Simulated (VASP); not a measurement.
Input of a VASP 6.6.1 run:

File INCAR:

```
PREC     = Accurate       # precision mode
ENCUT    = 520            # plane-wave cutoff, eV
EDIFF    = 1E-7           # SCF threshold, eV
ISMEAR   = 0              # smearing method
SIGMA    = 0.1            # smearing width, eV
LREAL    = False          # projectors in reciprocal space
LASPH    = True           # aspherical terms in the spheres
NELM     = 80             # most SCF steps
ALGO     = Normal         # electronic algorithm
ISIF     = 2              # what is computed and relaxed
LWAVE    = False          # write WAVECAR
LCHARG   = False          # write CHGCAR
GGA      = PE             # functional
NBANDS   = 32             # bands
```

KPOINTS

```
Automatic mesh
0
Gamma
  12 12 12
```

File POSCAR:

```
VN2
1.0
   -2.1335676913      2.1335676913      2.4546041369
    2.1335676913     -2.1335676913      2.4546041369
    2.1335676913      2.1335676913     -2.4546041369
V N
2 4
Direct
    0.2500000000      0.2500000000      0.0000000000
    0.7500000000      0.7500000000      0.0000000000
    0.1143182245      0.6143182245      0.7286364490
    0.6143182245      0.8856817755      0.5000000000
    0.8856817755      0.3856817755      0.2713635510
    0.3856817755      0.1143182245      0.5000000000
```

Potentials or basis: VASP PAW PBE potentials, release 64 (V_sv, N).

Command:

```console
$ cat potpaw_PBE.64/V_sv/POTCAR potpaw_PBE.64/N/POTCAR > POTCAR
$ mpirun -np 1 vasp_std > vasp.out
```

**Question.** Estimate the pressure.

**Answer.** 10.9 GPa.

**Question.** What does it give for the largest force?

**Answer.** 0.044 eV/Å.

**Question.** Estimate the band gap on the k mesh.

**Answer.** Zero (bands 23 and 24 overlap by 0.41 eV).

Forces in eV/Å, atoms in the order of the input:
```
V    0.000  0.000  0.000
V    0.000  0.000  0.000
N    0.031  0.031  0.000
N   -0.031  0.031  0.000
N   -0.031 -0.031  0.000
N    0.031 -0.031  0.000
```

Caveat: the cell stands under pressure; the run has no spin polarisation. With open d or f shells a metallic result of PBE can be an artefact of self-interaction; +U or a hybrid may open a gap.

The PBE single point behind this (6 atoms in its input) needed 2.5 min of wall time on one MPI rank of Intel Xeon Platinum 8488C (Sapphire Rapids). The host was shared with other jobs, which can slow a run.
